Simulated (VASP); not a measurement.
Runs of VASP 6.6.1 on Cr. Symmetry: Im-3m, No. 229, cubic system. Conventional cell: a = 2.830 Å, b = 2.830 Å, c = 2.830 Å, α = 90.00°, β = 90.00°, γ = 90.00°. Cr (site symmetry m-3m) has 14 Cr at 2.45 to 2.83 Å within 3.2 Å. 

| k mesh | smearing | gap on the mesh (eV) | pressure (GPa) |
| --- | --- | --- | --- |
| 7 × 7 × 7 | fermi-dirac 0.1 eV | none | 0.5 |
| 15 × 15 × 15 | fermi-dirac 0.01 eV | none | 0.5 |
| 15 × 15 × 15 | fermi-dirac 0.3 eV | none | 2.3 |
| 15 × 15 × 15 | fermi-dirac 0.2 eV | none | (a) |
| 15 × 15 × 15 | fermi-dirac 0.1 eV | none | 0.6 |

Alike in all rows: task single point; level r2SCAN; potentials or basis VASP PAW PBE potentials, release 64 (Cr_pv); no spin polarisation; cell as given; cutoff (eV) 550.

**Question.** Estimate the missing entries.

**Answer.** (a) 1.1.

Caveats: some runs use coarse meshes; the PAW data sets were made with another functional, which shifts forces and pressure a little; the run has no spin polarisation; so wide a smearing shifts energies and pressures (at least some runs).

A gap of «none» marks levels without a gap at the run's occupations.

Cost: 5 timed runs behind this (r2SCAN single point) took 39 s to 2.8 min of wall time each (median 2.7 min), on one MPI rank of Intel Xeon 8259CL. Launch command: `mpirun -np 1 vasp_std > vasp.out`. The hosts were shared, so the times are rough.
